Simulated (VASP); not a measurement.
# CoSi (WC type) (P-6m2) in VASP: a series of runs

The runs below take CoSi (WC type) through single point, with PBE.

Program: VASP 6.6.1. These are calculated values, not measurements. Logs are shortened: lines on timing, memory, paths and dates and some standing lists are left out, and cuts for length are marked.

### Step 1. The cell of the first run

The structure is hexagonal, space group P-6m2 (No. 187). The conventional cell has a = 2.659 Å, b = 2.659 Å, c = 3.464 Å, α = 90.00°, β = 90.00°, γ = 120.00°. Within 3.1 Å of Co (site symmetry -6m2) lie 6 Si at 2.31 Å and 6 Co at 2.66 Å. Si (site symmetry -6m2) has 6 Co at 2.31 Å and 6 Si at 2.66 Å within 3.1 Å.

### Step 2. Single point, PBE

The input, INCAR:

```
  PREC = Accurate
  ENCUT = 520
  EDIFF = 1E-7
  ISMEAR = -1
  SIGMA = 0.05
  LREAL = F
  LASPH = T
  NELM = 60
  ALGO = Normal
  ISIF = 2
  LWAVE = F
  LCHARG = F
  GGA = PE
  NBANDS = 14
```

The input, KPOINTS:

```
regular mesh
0
Gamma
  15 15 13
```

The input, POSCAR:

```
CoSi
1.0
    2.6591643642      0.0000000000      0.0000000000
   -1.3295821821      2.3029038923      0.0000000000
    0.0000000000      0.0000000000      3.4638117619
Co Si
1 1
Direct
    0.0000000000      0.0000000000      0.0000000000
    0.3333333333      0.6666666667      0.5000000000
```

Potentials or basis: VASP PAW PBE potentials, release 64 (Co, Si).

Launch:

```
$ cat potpaw_PBE.64/Co/POTCAR potpaw_PBE.64/Si/POTCAR > POTCAR
$ mpirun -np 1 vasp_std > vasp.out
```

OUTCAR:

```text
PREC = Accurate
   ENCUT = 520
   EDIFF = 1E-7
   ISMEAR = -1
   LREAL = F
   LASPH = T
   NELM = 60
   ISIF = 2
   GGA = PE

 ion  position               nearest neighbor table
   1  0.000  0.000  0.000-   2 2.31   2 2.31   2 2.31   2 2.31   2 2.31   2 2.31
   2  0.333  0.667  0.500-   1 2.31   1 2.31   1 2.31   1 2.31   1 2.31   1 2.31

  LATTYP: Found a hexagonal cell.
 ALAT       =     2.6591643642
 C/A-ratio  =     1.3025940813

  Lattice vectors:

 A1 = (   2.6591643642,   0.0000000000,   0.0000000000)
 A2 = (  -1.3295821821,   2.3029038923,   0.0000000000)
 A3 = (   0.0000000000,   0.0000000000,   3.4638117619)

Analysis of symmetry for initial positions (statically):
=====================================================================
 Subroutine PRICEL returns:
 Original cell was already a primitive cell.

 Routine SETGRP: Setting up the symmetry group for a
 hexagonal supercell.

 Subroutine GETGRP returns: Found 12 space group operations
 (whereof 12 operations were pure point group operations)
 out of a pool of 24 trial point group operations.

The static configuration has the point symmetry D_3h.

Analysis of symmetry for dynamics (positions and initial velocities):
=====================================================================
 Subroutine PRICEL returns:
 Original cell was already a primitive cell.

 Routine SETGRP: Setting up the symmetry group for a
 hexagonal supercell.

 Subroutine GETGRP returns: Found 12 space group operations
 (whereof 12 operations were pure point group operations)
 out of a pool of 24 trial point group operations.

The dynamic configuration has the point symmetry D_3h.

 Subroutine INISYM returns: Found 12 space group operations
 (whereof 12 operations are pure point group operations),
 and found     1 'primitive' translations

----------------------------------------------------------------------------------------

                                     Primitive cell

  volume of cell :      21.2117

  direct lattice vectors                    reciprocal lattice vectors
     2.659164364  0.000000000  0.000000000     0.376057988  0.217117180  0.000000000
    -1.329582182  2.302903892  0.000000000     0.000000000  0.434234361  0.000000000
     0.000000000  0.000000000  3.463811762     0.000000000  0.000000000  0.288699291

  length of vectors
     2.659164364  2.659164364  3.463811762     0.434234361  0.434234361  0.288699291

  position of ions in fractional coordinates (direct lattice)
     0.000000000  0.000000000  0.000000000
     0.333333333  0.666666667  0.500000000

  ion indices of the primitive-cell ions
   primitive index   ion index
                 1           1
                 2           2

----------------------------------------------------------------------------------------

 KPOINTS: regular mesh

Automatic generation of k-mesh.
 Grid dimensions read from file:
 generate k-points for:   15   15   13

 Generating k-lattice:

  Cartesian coordinates                     Fractional coordinates (reciprocal lattice)
     0.025070533  0.014474479  0.000000000     0.066666667  0.000000000  0.000000000
     0.000000000  0.028948957  0.000000000     0.000000000  0.066666667  0.000000000
     0.000000000  0.000000000  0.022207638     0.000000000  0.000000000  0.076923077

  Length of vectors
     0.028948957  0.028948957  0.022207638

  Shift w.r.t. Gamma in fractional coordinates (k-lattice)
     0.000000000  0.000000000  0.000000000

 Subroutine IBZKPT returns following result:
 ===========================================

 Found    189 irreducible k-points:

 Following reciprocal coordinates:
            Coordinates               Weight
  0.000000  0.000000  0.000000      1.000000
  0.066667 -0.000000  0.000000      6.000000
  0.133333 -0.000000  0.000000      6.000000
  0.200000 -0.000000  0.000000      6.000000
  0.266667 -0.000000  0.000000      6.000000
  0.333333 -0.000000  0.000000      6.000000
[... 16 lines left out ...]
  0.333333  0.200000  0.000000     12.000000
  0.400000  0.200000  0.000000      6.000000
 [... further k-points ...]
   k-points           NKPTS =    189   k-points in BZ     NKDIM =    189   number of bands    NBANDS=     14
   number of dos      NEDOS =    301   number of ions     NIONS =      2
   total plane-waves  NPLWV =  11200
   dimension x,y,z NGX =    20 NGY =   20 NGZ =   28
   dimension x,y,z NGXF=    40 NGYF=   40 NGZF=   56
   ions per type =               1   1
   NGX,Y,Z   is equivalent  to a cutoff of  12.50, 12.50, 13.44 a.u.
   NGXF,Y,Z  is equivalent  to a cutoff of  25.01, 25.01, 26.88 a.u.
 SYSTEM =  unknown system
   PREC   = accura    normal or accurate (medium, high low for compatibility)
   ISTART =      0    job   : 0-new  1-cont  2-samecut
   ICHARG =      2    charge: 1-file 2-atom 10-const
   ISPIN  =      1    spin polarized calculation?
   LNONCOLLINEAR =      F non collinear calculations
   LSORBIT =      F    spin-orbit coupling
   LASPH  =      T    aspherical Exc in radial PAW
   ENCUT  =  520.0 eV  38.22 Ry    6.18 a.u.   4.94  4.94  6.44*2*pi/ulx,y,z
   NELM   =     60;   NELMIN=  2; NELMDL= -5     # of ELM steps
   EDIFF  = 0.1E-06   stopping-criterion for ELM
   LREAL  =      F    real-space projection
   EDIFFG = 0.1E-05   stopping-criterion for IOM
   NSW    =      0    number of steps for IOM
   IBRION =     -1    ionic relax: 0-MD 1-quasi-New 2-CG
   NFREE  =      0    steps in history (QN), initial steepest desc. (CG)
   ISIF   =      2    stress and relaxation
   ISYM   =      2    0-nonsym 1-usesym 2-fastsym
   POTIM  = 0.5000    time-step for ionic-motion
   TEBEG  =    0.0;   TEEND  =   0.0 temperature during run
   PSTRESS=    0.0 pullay stress
   NELECT =      13.0000    total number of electrons
   NUPDOWN=      -1.0000    fix difference up-down
   EMIN   =  10.00;   EMAX   =-10.00  energy-range for DOS
   EFERMI =   0.00;   METHOD = LEGACY
   ISMEAR =    -1;   SIGMA  =   0.05  broadening in eV -4-tet -1-fermi 0-gaus
   EFERMI_NEDOS =   21; number of points for ismear=-14 and -15
   IALGO  =     38    algorithm
   IMIX   =      4    mixing-type and parameters
     AMIX     =   0.40;   BMIX     =  1.00
     AMIX_MAG =   1.60;   BMIX_MAG =  1.00
  volume/ion in A,a.u.               =      10.61        71.57
  Fermi-wavevector in a.u.,A,eV,Ry     =   1.390585  2.627825 26.309946  1.933726
  Thomas-Fermi vector in A             =   2.514506
   LORBIT       =      0    0 simple, 1 ext, 2 COOP (PROOUT), +10 PAW based schemes
   GGA     = PE    functional components
   LHFCALC =     F    Hartree Fock is set to
   AEXX    =    0.0000 exact exchange contribution
   IVDW    =     0    specifies the selected vdW correction
   LEPSILON=     F    determine dielectric tensor
   LRPA    =     F    only Hartree local field effects (RPA)
 non-spin polarized calculation
  energy-cutoff  :      520.00
  volume of cell :       21.21
 maximum number of plane-waves:       603
 NGX is ok and might be reduce to    20
   NGX =  9   NGY =  9   NGZ = 13

 number of electron      13.0000002 magnetization

 Free energy of the ion-electron system (eV)
  ---------------------------------------------------
  ext. energy  EPLUGINS =         0.00000000
  ---------------------------------------------------
  free energy    TOTEN  =       -13.16847099 eV

  energy without entropy =      -13.15704384  energy(sigma->0) =      -13.16275742

 E-fermi :  12.7186     XC(G=0): -12.9847

 val. band max:       12.7174021514   @ k =   0.4000   0.1333   0.3077
 cond. band min:      12.7208258671   @ k =   0.3333   0.3333   0.2308
 fundamental gap:      0.0034237156
 Fermi energy:        12.7185649774

 k-point     1 :       0.0000    0.0000    0.0000
  band No.  band energies     occupation
      1      -1.5741      2.00000
      2       8.3375      2.00000
      3       9.9460      2.00000
      4      10.8234      2.00000
      5      10.8234      2.00000
      6      11.4819      2.00000
      7      11.4819      2.00000
      8      16.8118      0.00000
      9      23.0426      0.00000
     10      23.0426      0.00000
     11      24.6076      0.00000
     12      24.6076      0.00000
     13      27.3839      0.00000
     14      31.4970      0.00000

 k-point     2 :       0.0667   -0.0000    0.0000
  band No.  band energies     occupation
      1      -1.4501      2.00000
      2       8.4077      2.00000
      3       9.7815      2.00000
      4      10.7451      2.00000
      5      10.8847      2.00000
      6      11.4615      2.00000
      7      11.7446      2.00000
      8      16.8329      0.00000
      9      21.6235      0.00000
     10      22.1502      0.00000
     11      24.6697      0.00000
     12      25.6849      0.00000
     13      28.2232      0.00000
     14      30.7080      0.00000

 k-point     3 :       0.1333   -0.0000    0.0000
  band No.  band energies     occupation
      1      -1.0802      2.00000
      2       8.5955      2.00000
      3       9.4656      2.00000
      4      10.5231      2.00000
      5      11.0629      2.00000
      6      11.4041      2.00000
      7      12.3519      1.99869
      8      16.8761      0.00000
      9      19.3770      0.00000
     10      20.9273      0.00000
     11      24.2180      0.00000
     12      27.4591      0.00000
     13      28.8538      0.00000
     14      29.6617      0.00000

 k-point     4 :       0.2000   -0.0000    0.0000
  band No.  band energies     occupation
      1      -0.4700      2.00000
      2       8.8223      2.00000
      3       9.1618      2.00000
      4      10.1840      2.00000
      5      11.3204      2.00000
      6      11.3411      2.00000
      7      13.1322      0.00051
      8      16.5621      0.00000
      9      17.6398      0.00000
     10      19.8258      0.00000
     11      23.6306      0.00000
     12      26.8739      0.00000
     13      29.4666      0.00000
     14      30.4927      0.00000

 k-point     5 :       0.2667   -0.0000    0.0000
  band No.  band energies     occupation
      1       0.3704      2.00000
      2       8.9083      2.00000
      3       8.9159      2.00000
      4       9.7525      2.00000
      5      11.2255      2.00000
      6      11.6887      2.00000
      7      14.0231      0.00000
      8      15.0735      0.00000
      9      17.5773      0.00000
     10      18.8850      0.00000
     11      23.1139      0.00000
[... 276 lines left out ...]
 k-point    22 :       0.2667    0.2000    0.0000
  band No.  band energies     occupation
      1       2.7913      2.00000
      2       8.0966      2.00000
      3       8.8388      2.00000
      4       9.0666      2.00000
      5      10.5723      2.00000
      6      12.0954      1.99999
      7      13.6877      0.00000
      8      14.2695      0.00000
      9      16.4994      0.00000
     10      19.2530      0.00000
     11      22.5862      0.00000
     12      25.8545      0.00000
     13      26.2521      0.00000
     14      28.0926      0.00000

 k-point    23 :       0.3333    0.2000    0.0000
  band No.  band energies     occupation
      1       4.0805      2.00000
      2       6.9957      2.00000
      3       8.7713      2.00000
      4       8.8658      2.00000
      5      10.3893      2.00000
      6      12.2674      1.99976
      7      13.2928      0.00002
      8      13.9546      0.00000
      9      17.5674      0.00000
     10      20.1460      0.00000
     11      21.3834      0.00000
     12      24.8275      0.00000
     13      25.2563      0.00000
     14      27.9269      0.00000

 k-point    24 :       0.4000    0.2000    0.0000
  band No.  band energies     occupation
      1       5.1982      2.00000
      2       5.8898      2.00000
      3       8.6802      2.00000
      4       8.8825      2.00000
      5      10.3187      2.00000
      6      12.3570      1.99855
      7      13.1934      0.00015
      8      13.8289      0.00000
      9      18.1643      0.00000
     10      20.6676      0.00000
     11      20.7268      0.00000
     12      24.0981      0.00000
     13      25.0709      0.00000
     14      27.8376      0.00000

 [... further k-points ...]

------------------------ aborting loop because EDIFF is reached ----------------------------------------

  FORCE on cell =-STRESS in cart. coord.  units (eV):
  Direction    XX          YY          ZZ          XY          YZ          ZX
  --------------------------------------------------------------------------------------
  -------------------------------------------------------------------------------------
  Total        1.8398383      1.8398383      1.8436188      0.0000000      0.0000000      0.0000000
  in kB      138.9680495    138.9680495    139.2536019      0.0000000      0.0000000      0.0000000
  external PRESSURE =     139.0632336 kB  Pullay stress =       0.0000000 kB

 VOLUME and BASIS-vectors are now :
 -----------------------------------------------------------------------------
  energy-cutoff  :      520.00
  volume of cell :       21.21
      direct lattice vectors                 reciprocal lattice vectors
     2.659164364  0.000000000  0.000000000     0.376057988  0.217117180  0.000000000
    -1.329582182  2.302903892  0.000000000     0.000000000  0.434234361  0.000000000
     0.000000000  0.000000000  3.463811762     0.000000000  0.000000000  0.288699291

 POSITION                                       TOTAL-FORCE (eV/Angst)
 -----------------------------------------------------------------------------------
      0.00000      0.00000      0.00000         0.000000     -0.000000      0.000000
     -0.00000      1.53527      1.73191        -0.000000      0.000000      0.000000
 -----------------------------------------------------------------------------------
    total drift:                                0.000000     -0.000000      0.000000

  FREE ENERGIE OF THE ION-ELECTRON SYSTEM (eV)
  ---------------------------------------------------
  free  energy   TOTEN  =       -13.1684709907 eV

  energy  without entropy=      -13.1570438393  energy(sigma->0) =      -13.16275742
```

Run time: 78 s. Hardware: 1 thread of Intel Xeon 8259CL, shared host; peak memory 0.18 GiB.

Results:

```yaml
Free_energy: -13.1685 eV
Pressure: 13.9 GPa
Band_gap_on_the_k_mesh: zero (an odd number of electrons rules out a gap without spin polarisation)
```

Caveat: the cell stands under pressure; the run has no spin polarisation. Spin polarisation is off, so any magnetic state and its effect on volume and gap are missing.

### Step 3. Single point, PBE

The input, INCAR:

```
SYSTEM = CoSi
PREC = Accurate ; ENCUT = 520
EDIFF = 1E-6 ; ISMEAR = -1
SIGMA = 0.05 ; LREAL = .False.
LASPH = .True. ; NELM = 80
ALGO = Normal ; ISIF = 2
LWAVE = .False. ; LCHARG = .False.
GGA = PE ; NBANDS = 14
```

The input, KPOINTS:

```
regular mesh
0
Gamma
  15 15 13
  0 0 0
```

The input, POSCAR:

```
CoSi
1.0
    2.6590468475      0.0000000000      0.0000000000
   -1.3295234238      2.3028021198      0.0000000000
    0.0000000000      0.0000000000      3.4638580672
Co Si
1 1
Direct
    0.0000000000      0.0000000000      0.0000000000
    0.3333333333      0.6666666667      0.5000000000
```

Potentials or basis: VASP PAW PBE potentials, release 64 (Co, Si).

Launch:

```
$ cat potpaw_PBE.64/Co/POTCAR potpaw_PBE.64/Si/POTCAR > POTCAR
$ mpirun -np 1 vasp_std > vasp.out
```

Wall time 65 s (1 thread of Intel Xeon 8259CL, shared host); peak memory 0.18 GiB.

It converged, with:

- Free energy: -13.1683 eV
- Pressure: 14.0 GPa
- Band gap on the k mesh: zero (an odd number of electrons rules out a gap without spin polarisation)

Levels at points of the mesh, in eV from the Fermi level:
| k point | band 4 | band 5 | band 6 | band 7 | band 8 | band 9 | band 10 | band 11 |
| --- | --- | --- | --- | --- | --- | --- | --- | --- |
| (0.00, 0.00, 0.00) | -1.90 | -1.90 | -1.24 | -1.24 | 4.09 | 10.33 | 10.33 | 11.89 |

Caveat: the cell stands under pressure; the run has no spin polarisation. Spin polarisation is off, so any magnetic state and its effect on volume and gap are missing.
